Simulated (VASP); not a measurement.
# Au (Im-3m) in VASP: relaxation of cell and atoms with PBEsol

Aim: the relaxation of cell and atoms of Au with PBEsol.

All numbers are computed with VASP 6.6.1; they aren't measurements. Logs are shortened: lines on timing, memory, paths and dates and some standing lists are left out, and cuts for length are marked.

### Step 1. The cell of the first run

It takes space group Im-3m (No. 229, cubic). The conventional cell has a = 3.237 Å, b = 3.237 Å, c = 3.237 Å, α = 90.00°, β = 90.00°, γ = 90.00°. Au (site symmetry m-3m) has 14 Au at 2.80 to 3.24 Å within 3.7 Å.

This isn't the form of Au at room conditions, which is fcc.

### Step 2. Relaxation of cell and atoms, PBEsol

Contents of INCAR:

```
ALGO     = Normal         # electronic algorithm
EDIFF    = 1E-7           # SCF threshold, eV
EDIFFG   = -0.01          # ionic threshold
ENCUT    = 500            # plane-wave cutoff, eV
GGA      = PS             # functional
GGA_COMPAT= F            
IBRION   = 2              # ionic algorithm
ISIF     = 3              # what is computed and relaxed
ISMEAR   = -1             # smearing method
LASPH    = T              # aspherical terms in the spheres
LCHARG   = F              # write CHGCAR
LREAL    = F              # projectors in reciprocal space
LWAVE    = F              # write WAVECAR
NELM     = 120            # most SCF steps
NELMIN   = 4            
NSW      = 80             # ionic steps
PREC     = Accurate       # precision mode
SIGMA    = 0.1            # smearing width, eV
```

Contents of KPOINTS:

```
k-points
0
Gamma
  14 14 14
```

Contents of POSCAR:

```
Au
1.0
   -1.6184506165      1.6184506165      1.6184506165
    1.6184506165     -1.6184506165      1.6184506165
    1.6184506165      1.6184506165     -1.6184506165
Au
1
Direct
    0.0000000000      0.0000000000      0.0000000000
```

Potentials or basis: VASP PAW PBE potentials, release 64 (Au).

On the command line:

```bash
> cat potpaw_PBE.64/Au/POTCAR > POTCAR
> mpirun -np 1 vasp_std > vasp.out
```

OUTCAR:

```text
EDIFF = 1E-7
   EDIFFG = -0.01
   ENCUT = 500
   GGA = PS
   IBRION = 2
   ISIF = 3
   ISMEAR = -1
   LASPH = T
   LREAL = F
   NELM = 120
   NELMIN = 4
   NSW = 80
   PREC = Accurate

 ion  position               nearest neighbor table
   1  0.000  0.000  0.000-

  LATTYP: Found a body centered cubic cell.
 ALAT       =     3.2369012330

  Lattice vectors:

 A1 = (  -1.6184506165,   1.6184506165,   1.6184506165)
 A2 = (   1.6184506165,  -1.6184506165,   1.6184506165)
 A3 = (   1.6184506165,   1.6184506165,  -1.6184506165)

Analysis of symmetry for initial positions (statically):
=====================================================================
 Subroutine PRICEL returns:
 Original cell was already a primitive cell.

 Routine SETGRP: Setting up the symmetry group for a
 body centered cubic supercell.

 Subroutine GETGRP returns: Found 48 space group operations
 (whereof 48 operations were pure point group operations)
 out of a pool of 48 trial point group operations.

The static configuration has the point symmetry O_h .

Analysis of symmetry for dynamics (positions and initial velocities):
=====================================================================
 Subroutine PRICEL returns:
 Original cell was already a primitive cell.

 Routine SETGRP: Setting up the symmetry group for a
 body centered cubic supercell.

 Subroutine GETGRP returns: Found 48 space group operations
 (whereof 48 operations were pure point group operations)
 out of a pool of 48 trial point group operations.

The dynamic configuration has the point symmetry O_h .

 Subroutine INISYM returns: Found 48 space group operations
 (whereof 48 operations are pure point group operations),
 and found     1 'primitive' translations

----------------------------------------------------------------------------------------

                                     Primitive cell

  volume of cell :      16.9574

  direct lattice vectors                    reciprocal lattice vectors
    -1.618450617  1.618450617  1.618450617     0.000000000  0.308937446  0.308937446
     1.618450617 -1.618450617  1.618450617     0.308937446  0.000000000  0.308937446
     1.618450617  1.618450617 -1.618450617     0.308937446  0.308937446  0.000000000

  length of vectors
     2.803238697  2.803238697  2.803238697     0.436903526  0.436903526  0.436903526

  position of ions in fractional coordinates (direct lattice)
     0.000000000  0.000000000  0.000000000

[... 91 lines left out ...]
   EFERMI_NEDOS =   21; number of points for ismear=-14 and -15
   IALGO  =     38    algorithm
   IMIX   =      4    mixing-type and parameters
     AMIX     =   0.40;   BMIX     =  1.00
     AMIX_MAG =   1.60;   BMIX_MAG =  1.00
  volume/ion in A,a.u.               =      16.96       114.43
  Fermi-wavevector in a.u.,A,eV,Ry     =   1.417162  2.678049 27.325249  2.008349
  Thomas-Fermi vector in A             =   2.538421
   LORBIT       =      0    0 simple, 1 ext, 2 COOP (PROOUT), +10 PAW based schemes
   GGA     = PS    functional components
   LHFCALC =     F    Hartree Fock is set to
   AEXX    =    0.0000 exact exchange contribution
   IVDW    =     0    specifies the selected vdW correction
   LEPSILON=     F    determine dielectric tensor
   LRPA    =     F    only Hartree local field effects (RPA)
 conjugate gradient relaxation of ions
 non-spin polarized calculation
  energy-cutoff  :      500.00
  volume of cell :       16.96
 maximum number of plane-waves:       444
   NGX = 11   NGY = 11   NGZ = 11

--------------------------------------- Ionic step        1  -------------------------------------------

 number of electron      11.0000003 magnetization

 Free energy of the ion-electron system (eV)
  ---------------------------------------------------
  ext. energy  EPLUGINS =         0.00000000
  ---------------------------------------------------
  free energy    TOTEN  =        -3.90551521 eV

  energy without entropy =       -3.89657213  energy(sigma->0) =       -3.90104367

------------------------ aborting loop because EDIFF is reached ----------------------------------------

  FORCE on cell =-STRESS in cart. coord.  units (eV):
  Direction    XX          YY          ZZ          XY          YZ          ZX
  --------------------------------------------------------------------------------------
  -------------------------------------------------------------------------------------
  Total        0.0515323      0.0515323      0.0515323      0.0000000      0.0000000     -0.0000000
  in kB        4.8689060      4.8689060      4.8689060      0.0000000      0.0000000     -0.0000000
  external PRESSURE =       4.8689060 kB  Pullay stress =       0.0000000 kB
[... 57 lines left out ...]
--------------------------------------- Ionic step        3  -------------------------------------------

 number of electron      11.0000003 magnetization

 Free energy of the ion-electron system (eV)
  ---------------------------------------------------
  ext. energy  EPLUGINS =         0.00000000
  ---------------------------------------------------
  free energy    TOTEN  =        -3.90558571 eV

  energy without entropy =       -3.89654142  energy(sigma->0) =       -3.90106356

 E-fermi :   9.3530     XC(G=0): -12.9015

 val. band max:        9.3361183704   @ k =   0.5000   0.5000   0.0714
 cond. band min:       9.4177055249   @ k =   0.3571   0.0714   0.0714
 fundamental gap:      0.0815871545
 Fermi energy:         9.3530079450

 k-point     1 :       0.0000    0.0000    0.0000
  band No.  band energies     occupation
      1      -0.6181      2.00000
      2       4.4357      2.00000
      3       4.4357      2.00000
      4       4.4357      2.00000
      5       6.3957      2.00000
      6       6.3957      2.00000
      7      25.8160      0.00000
      8      25.8160      0.00000
      9      25.8160      0.00000
[... 265 lines left out ...]
 k-point    24 :       0.3571    0.2857    0.0000
  band No.  band energies     occupation
      1       3.0048      2.00000
      2       4.0033      2.00000
      3       4.5538      2.00000
      4       6.4407      2.00000
      5       6.7055      2.00000
      6      12.6492      0.00000
      7      13.7284      0.00000
      8      16.0548      0.00000
      9      23.6636      0.00000

 [... further k-points ...]

------------------------ aborting loop because EDIFF is reached ----------------------------------------

  FORCE on cell =-STRESS in cart. coord.  units (eV):
  Direction    XX          YY          ZZ          XY          YZ          ZX
  --------------------------------------------------------------------------------------
  -------------------------------------------------------------------------------------
  Total       -0.0006365     -0.0006365     -0.0006365      0.0000000     -0.0000000      0.0000000
  in kB       -0.0599697     -0.0599697     -0.0599697      0.0000000     -0.0000000      0.0000000
  external PRESSURE =      -0.0599697 kB  Pullay stress =       0.0000000 kB
[... 16 lines left out ...]
  FREE ENERGIE OF THE ION-ELECTRON SYSTEM (eV)
  ---------------------------------------------------
  free  energy   TOTEN  =        -3.9055857103 eV

  energy  without entropy=       -3.8965414162  energy(sigma->0) =       -3.90106356

 reached required accuracy - stopping structural energy minimisation
```

OSZICAR:

```text
N       E                     dE             d eps       ncg     rms          rms(c)
DAV:   1     0.413375280672E+02    0.41338E+02   -0.57417E+03  2072   0.106E+03
DAV:   2    -0.385666577785E+01   -0.45194E+02   -0.42356E+02  1955   0.197E+02
DAV:   3    -0.426207664512E+01   -0.40541E+00   -0.40462E+00  2083   0.193E+01
DAV:   4    -0.426331338975E+01   -0.12367E-02   -0.12367E-02  1986   0.113E+00
[... 17 lines left out ...]
DAV:   1    -0.390834781564E+01   -0.29617E-02   -0.58033E-02  1882   0.268E+00    0.315E-01
DAV:   2    -0.390569035669E+01    0.26575E-02   -0.92966E-03  1882   0.924E-01    0.125E-01
DAV:   3    -0.390558251012E+01    0.10785E-03   -0.52112E-04  1935   0.208E-01    0.921E-02
DAV:   4    -0.390558570789E+01   -0.31978E-05   -0.20545E-05  1968   0.386E-02    0.254E-03
DAV:   5    -0.390558571034E+01   -0.24498E-08   -0.30607E-07  1966   0.573E-03
   3 F= -.39055857E+01 E0= -.39010636E+01  d E =-.705049E-04
```

CONTCAR:

```text
Au
   1.00000000000000
    -1.6199375988282025    1.6199375988282025    1.6199375988282025
     1.6199375988282025   -1.6199375988282025    1.6199375988282025
     1.6199375988282025    1.6199375988282025   -1.6199375988282025
  Au
     1
Direct
     0.0000000000000000    0.0000000000000000    0.0000000000000000

  0.00000000E+00  0.00000000E+00  0.00000000E+00
```

It took 15 s on 1 thread of Intel Xeon 8481C, shared host; peak memory 0.14 GiB.

Results:

- Free energy: -3.9056 eV
- Relaxed volume: 17.00 Å³/atom
- Relaxed cell: a = 2.806 Å, b = 2.806 Å, c = 2.806 Å, α = 109.47°, β = 109.47°, γ = 109.47°
- Space group after relaxing (to 0.1 Å): Im-3m (No. 229)
- Energy gained by relaxing: 0.1 meV/atom
- Ionic steps: 3
- Pressure after relaxing: 0.0 GPa
- Band gap on the k mesh: zero (an odd number of electrons rules out a gap without spin polarisation)

Final structure:
```cif
data_structure
_symmetry_space_group_name_H-M 'P 1'
_symmetry_Int_Tables_number 1
_cell_length_a 2.8058
_cell_length_b 2.8058
_cell_length_c 2.8058
_cell_angle_alpha 109.471
_cell_angle_beta 109.471
_cell_angle_gamma 109.471
_cell_volume 17.00
loop_
_atom_site_label
_atom_site_type_symbol
_atom_site_fract_x
_atom_site_fract_y
_atom_site_fract_z
_atom_site_occupancy
Au1 Au 0.00000 0.00000 0.00000 1
```

Levels at points of the mesh, in eV from the Fermi level:
```
           k point  band 2  band 3  band 4  band 5  band 6  band 7  band 8  band 9
(0.00, 0.00, 0.00)   -4.92   -4.92   -4.92   -2.96   -2.96   16.46   16.46   16.46
(0.50, 0.00, 0.00)   -6.02   -3.11   -2.75   -1.40   -0.74    3.53   12.32   13.86
(0.50, 0.50, 0.50)   -6.90   -1.79   -1.79   -1.79    6.22    6.22    6.22    9.69
```

Caveat: the PAW data sets were made with another functional, which shifts forces and pressure a little; spin-orbit coupling is left out, which moves the levels of the heavy elements.

The gap in the log of VASP goes by the Fermi energy; the results here count the filled bands.